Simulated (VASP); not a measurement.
# Sr7CrO8 (Fm-3m) in VASP: single point with PBEsol+U

Aim: the single point of Sr7CrO8 with PBEsol+U.

All numbers are computed with VASP 6.6.1; they aren't measurements. Logs are shortened: lines on timing, memory, paths and dates and some standing lists are left out, and cuts for length are marked.

### 1 The cell of the first run

It takes space group Fm-3m (No. 225, cubic). The conventional cell has a = 10.323 Å, b = 10.323 Å, c = 10.323 Å, α = 90.00°, β = 90.00°, γ = 90.00°. Cr (site symmetry m-3m) has 6 O at 2.53 Å within 3.3 Å. Sr (site symmetry mmm) has 6 O at 2.58 Å within 3.4 Å. Within 3.5 Å of Sr (site symmetry m-3m) lie 6 O at 2.63 Å. Within 3.4 Å of O (site symmetry -43m) lie 6 Sr at 2.58 Å. Within 3.3 Å of O (site symmetry 4mm) lie 1 Cr at 2.53 Å and 5 Sr at 2.58 to 2.63 Å.

### 2 Single point, PBEsol+U, collinear spin, ferromagnetic start

File INCAR:

```
PREC = Accurate ; ENCUT = 700
EDIFF = 1E-6 ; ISMEAR = 0
SIGMA = 0.05 ; LREAL = Auto
LASPH = T ; NELM = 200
ALGO = Normal ; ISIF = 2
LWAVE = F ; LCHARG = F
ISPIN = 2 ; MAGMOM = 3.88 0 0 0 0 0 0 0.01 0 0 0.01 0 0 0.01 0 0
LORBIT = 11 ; LMAXMIX = 4
LDAU = T ; LDAUTYPE = 2
LDAUL = 2 -1 -1 ; LDAUU = 3 0 0
LDAUJ = 0 0 0 ; LDAUPRINT = 1
GGA = PS ; NBANDS = 84
GGA_COMPAT = F
```

File KPOINTS:

```
Automatic mesh
0
Gamma
  3 3 3
```

File POSCAR:

```
Sr7CrO8
1.0
    0.0000000000      5.1613200000      5.1613200000
    5.1613200000      0.0000000000      5.1613200000
    5.1613200000      5.1613200000      0.0000000000
Cr Sr O
1 7 8
Direct
    1.0000000000      1.0000000000      1.0000000000
    1.0000000000      1.0000000000      0.5000000000
    0.0000000000      0.5000000000      0.0000000000
    0.0000000000      0.5000000000      0.5000000000
    0.5000000000      0.0000000000      0.0000000000
    0.5000000000      0.0000000000      0.5000000000
    0.5000000000      0.5000000000      0.0000000000
    0.5000000000      0.5000000000      0.5000000000
    0.2500000000      0.2500000000      0.2500000000
    0.2452790934      0.2452790934      0.7547209066
    0.2452790934      0.7547209066      0.2452790934
    0.2452790934      0.7547209066      0.7547209066
    0.7547209066      0.2452790934      0.2452790934
    0.7547209066      0.2452790934      0.7547209066
    0.7547209066      0.7547209066      0.2452790934
    0.7500000000      0.7500000000      0.7500000000
```

Potentials or basis: VASP PAW PBE potentials, release 64 (Cr_sv, Sr_sv, O).

The run is started by

```
$ cat potpaw_PBE.64/Cr_sv/POTCAR potpaw_PBE.64/Sr_sv/POTCAR potpaw_PBE.64/O/POTCAR > POTCAR
$ mpirun -np 1 vasp_std > vasp.out
```

OUTCAR:

```text
PREC = Accurate
   ENCUT = 700
   EDIFF = 1E-6
   ISMEAR = 0
   LREAL = Auto
   LASPH = T
   NELM = 200
   ISIF = 2
   ISPIN = 2
   LORBIT = 11
   GGA = PS

 ion  position               nearest neighbor table
   1  0.000  0.000  0.000-   2 3.65   3 3.65   5 3.65   2 3.65   4 3.65   6 3.65   3 3.65   4 3.65
                             7 3.65   5 3.65   6 3.65   7 3.65
   2  0.000  0.000  0.500-   9 2.58  16 2.58  12 2.58  13 2.58  14 2.58  11 2.58   1 3.65   4 3.65
                             6 3.65   1 3.65   3 3.65   5 3.65   3 3.65   4 3.65   8 3.65   5 3.65
   3  0.000  0.500  0.000-   9 2.58  16 2.58  12 2.58  13 2.58  15 2.58  10 2.58   1 3.65   4 3.65
                             7 3.65   2 3.65   4 3.65   8 3.65   1 3.65   2 3.65   5 3.65   5 3.65
   4  0.000  0.500  0.500-   9 2.58  16 2.58  11 2.58  14 2.58  15 2.58  10 2.58   2 3.65   3 3.65
                             8 3.65   1 3.65   3 3.65   7 3.65   1 3.65   2 3.65   6 3.65   6 3.65
   5  0.500  0.000  0.000-   9 2.58  16 2.58  11 2.58  14 2.58  15 2.58  10 2.58   1 3.65   6 3.65
                             7 3.65   2 3.65   6 3.65   8 3.65   3 3.65   7 3.65   8 3.65   1 3.65
   6  0.500  0.000  0.500-   9 2.58  16 2.58  12 2.58  13 2.58  15 2.58  10 2.58   2 3.65   5 3.65
                             8 3.65   1 3.65   5 3.65   7 3.65   4 3.65   7 3.65   8 3.65   1 3.65
   7  0.500  0.500  0.000-   9 2.58  16 2.58  12 2.58  13 2.58  14 2.58  11 2.58   3 3.65   5 3.65
                             8 3.65   4 3.65   6 3.65   8 3.65   1 3.65   5 3.65   6 3.65   1 3.65
   8  0.500  0.500  0.500-  10 2.63  11 2.63  12 2.63  13 2.63  14 2.63  15 2.63   4 3.65   6 3.65
                             7 3.65   3 3.65   5 3.65   7 3.65   2 3.65   5 3.65   6 3.65   2 3.65
   9  0.250  0.250  0.250-   2 2.58   3 2.58   4 2.58   5 2.58   6 2.58   7 2.58
  10  0.245  0.245  0.755-   3 2.58   4 2.58   5 2.58   6 2.58   8 2.63
  11  0.245  0.755  0.245-   2 2.58   4 2.58   5 2.58   7 2.58   8 2.63
  12  0.245  0.755  0.755-   2 2.58   3 2.58   6 2.58   7 2.58   8 2.63
  13  0.755  0.245  0.245-   2 2.58   3 2.58   6 2.58   7 2.58   8 2.63
  14  0.755  0.245  0.755-   2 2.58   4 2.58   5 2.58   7 2.58   8 2.63
  15  0.755  0.755  0.245-   3 2.58   4 2.58   5 2.58   6 2.58   8 2.63
  16  0.750  0.750  0.750-   2 2.58   3 2.58   4 2.58   5 2.58   6 2.58   7 2.58

  LATTYP: Found a face centered cubic cell.
 ALAT       =    10.3226400000

  Lattice vectors:

 A1 = (   0.0000000000,   5.1613200000,   5.1613200000)
 A2 = (   5.1613200000,   0.0000000000,   5.1613200000)
 A3 = (   5.1613200000,   5.1613200000,   0.0000000000)

Analysis of symmetry for initial positions (statically):
=====================================================================
 Subroutine PRICEL returns:
 Original cell was already a primitive cell.

 Routine SETGRP: Setting up the symmetry group for a
 face centered cubic supercell.

 Subroutine GETGRP returns: Found 48 space group operations
 (whereof 48 operations were pure point group operations)
[... 227 lines left out ...]
 cond. band min:       3.5077003512   @ k =   0.3333   0.0000   0.0000
 fundamental gap:      0.1116768888
 Fermi energy:         3.4518587932

 spin component 1

 k-point     1 :       0.0000    0.0000    0.0000
  band No.  band energies     occupation
      1     -69.0986      1.00000
      2     -40.5752      1.00000
      3     -40.5751      1.00000
      4     -40.5751      1.00000
      5     -31.2157      1.00000
      6     -30.5953      1.00000
[... 475 lines left out ...]
     77       7.5124      0.00000
     78       7.6916      0.00000
 Fermi energy:         3.4518587932

 spin component 2

 k-point     1 :       0.0000    0.0000    0.0000
  band No.  band energies     occupation
      1     -65.1824      1.00000
      2     -36.7040      1.00000
      3     -36.7038      1.00000
      4     -36.7038      1.00000
      5     -31.2153      1.00000
      6     -30.5942      1.00000
[... 475 lines left out ...]
     77       7.7429      0.00000
     78       7.8094      0.00000
 [bands above 78 left out]

------------------------ aborting loop because EDIFF is reached ----------------------------------------

  FORCE on cell =-STRESS in cart. coord.  units (eV):
  Direction    XX          YY          ZZ          XY          YZ          ZX
  --------------------------------------------------------------------------------------
  -------------------------------------------------------------------------------------
  Total       -9.6896688     -9.6883270     -9.6896688      0.0000000      0.0000000      0.0000000
  in kB      -56.4556172    -56.4477995    -56.4556172      0.0000000      0.0000000      0.0000000
  external PRESSURE =     -56.4530113 kB  Pullay stress =       0.0000000 kB

 VOLUME and BASIS-vectors are now :
 -----------------------------------------------------------------------------
  energy-cutoff  :      700.00
  volume of cell :      274.99
      direct lattice vectors                 reciprocal lattice vectors
     0.000000000  5.161320000  5.161320000    -0.096874443  0.096874443  0.096874443
     5.161320000  0.000000000  5.161320000     0.096874443 -0.096874443  0.096874443
     5.161320000  5.161320000  0.000000000     0.096874443  0.096874443 -0.096874443

 POSITION                                       TOTAL-FORCE (eV/Angst)
 -----------------------------------------------------------------------------------
      0.00000      0.00000      0.00000         0.000000      0.000000      0.000000
      2.58066      2.58066      0.00000         0.000000      0.000000      0.000000
      2.58066      0.00000      2.58066         0.000000      0.000000      0.000000
      5.16132      2.58066      2.58066         0.000000     -0.000000      0.000000
      0.00000      2.58066      2.58066         0.000000      0.000000      0.000000
      2.58066      5.16132      2.58066         0.000000     -0.000000      0.000000
[... 8 lines left out ...]
      5.16132      5.16132      7.79071         0.000000      0.000000      0.105571
      7.74198      7.74198      7.74198         0.000000      0.000000      0.000000
 -----------------------------------------------------------------------------------
    total drift:                               -0.000000     -0.000000      0.000000

  FREE ENERGIE OF THE ION-ELECTRON SYSTEM (eV)
  ---------------------------------------------------
  free  energy   TOTEN  =      -102.8681981959 eV

  energy  without entropy=     -102.8631567619  energy(sigma->0) =     -102.86567748

 total charge

# of ion       s       p       d       tot
------------------------------------------
    1        2.061   5.936   3.684  11.681
    2        2.014   5.779   0.249   8.042
    3        2.014   5.779   0.249   8.042
    4        2.014   5.779   0.249   8.042
    5        2.014   5.779   0.249   8.042
    6        2.014   5.779   0.249   8.042
[... 8 lines left out ...]
   15        1.545   3.369   0.000   4.914
   16        1.543   3.400   0.000   4.943
--------------------------------------------------
tot         28.517  73.382   5.421 107.320

 magnetization (x)

# of ion       s       p       d       tot
------------------------------------------
    1        0.016   0.010   3.516   3.543
    2        0.000   0.000   0.002   0.002
    3        0.000   0.000   0.002   0.002
    4        0.000   0.000   0.002   0.002
    5        0.000   0.000   0.002   0.002
    6        0.000   0.000   0.002   0.002
[... 8 lines left out ...]
   15        0.001  -0.029   0.000  -0.028
   16        0.000   0.000   0.000   0.000
--------------------------------------------------
tot          0.025  -0.166   3.531   3.390
```

OSZICAR:

```text
N       E                     dE             d eps       ncg     rms          rms(c)
DAV:   1     0.124618614025E+04    0.12462E+04   -0.78603E+04  2424   0.195E+03
[... 22 lines left out ...]
DAV:  24    -0.102868477715E+03    0.10207E-03   -0.10941E-04  3168   0.486E-02    0.391E-01
DAV:  25    -0.102868404550E+03    0.73164E-04   -0.55646E-05  3200   0.331E-02    0.348E-01
DAV:  26    -0.102868244836E+03    0.15971E-03   -0.13363E-04  3000   0.798E-02    0.170E-01
DAV:  27    -0.102868207133E+03    0.37702E-04   -0.86479E-05  3184   0.459E-02    0.846E-02
DAV:  28    -0.102868200179E+03    0.69546E-05   -0.24714E-05  3216   0.245E-02    0.375E-02
DAV:  29    -0.102868197544E+03    0.26350E-05   -0.11000E-05  2632   0.223E-02    0.175E-02
DAV:  30    -0.102868198196E+03   -0.65207E-06   -0.42192E-06  2456   0.717E-03
   1 F= -.10286820E+03 E0= -.10286568E+03  d E =-.504143E-02  mag=     3.9997
```

Run time: 31 min. Hardware: 1 thread of Intel Xeon Platinum 8488C (Sapphire Rapids), shared host; peak memory 0.93 GiB.

Results:

* Free energy: -102.8682 eV
* Pressure: -5.6 GPa
* Largest force: 0.106 eV/Å
* Band gap on the k mesh: zero (filled and empty bands overlap)
* Net moment: 4.00 μB per cell
* Site moments: Cr +3.54; Sr +0.00; O +0.00, -0.03 (each value once) μB
* Valence electrons inside the program's atomic spheres: Cr 11.68; Sr 8.04, 8.01 (each value once); O 4.94, 4.91 (each value once)

Forces in eV/Å, atoms in the order of the input:
```
Cr   0.000  0.000  0.000
Sr   0.000  0.000  0.000
Sr   0.000  0.000  0.000
Sr   0.000  0.000  0.000
Sr   0.000  0.000  0.000
Sr   0.000  0.000  0.000
Sr   0.000  0.000  0.000
Sr   0.000  0.000  0.000
O    0.000  0.000  0.000
O    0.000  0.000 -0.106
O    0.000 -0.106  0.000
O    0.106  0.000  0.000
O   -0.106  0.000  0.000
O    0.000  0.106  0.000
O    0.000  0.000  0.106
O    0.000  0.000  0.000
```

Levels at points of the mesh, in eV from the Fermi level:
Spin up:
| k point | band 64 | band 65 | band 66 | band 67 | band 68 | band 69 | band 70 | band 71 | band 72 | band 73 |
| --- | --- | --- | --- | --- | --- | --- | --- | --- | --- | --- |
| (0.00, 0.00, 0.00) | -1.89 | -1.87 | -1.87 | -1.87 | -0.07 | -0.07 | 1.10 | 1.73 | 1.73 | 1.73 |
Spin down:
| k point | band 61 | band 62 | band 63 | band 64 | band 65 | band 66 | band 67 | band 68 |
| --- | --- | --- | --- | --- | --- | --- | --- | --- |
| (0.00, 0.00, 0.00) | -2.02 | -1.87 | -1.87 | -1.87 | 1.37 | 1.37 | 1.37 | 1.45 |

Eigenvalues of the final occupation matrices:
```
    site  spin  trace               eigenvalues
site 1 d     1   3.62  0.54 0.54 0.85 0.85 0.85
site 1 d     2   0.09  0.01 0.01 0.01 0.03 0.03
```

Caveat: the cell stands under tension; the PAW data sets were made with another functional, which shifts forces and pressure a little; a cell with one magnetic atom can't hold antiferromagnetic order, which such compounds often take. The state reached can hang on the start; a lower one may exist.

The gap in the log of VASP goes by the Fermi energy; the results here count the filled bands.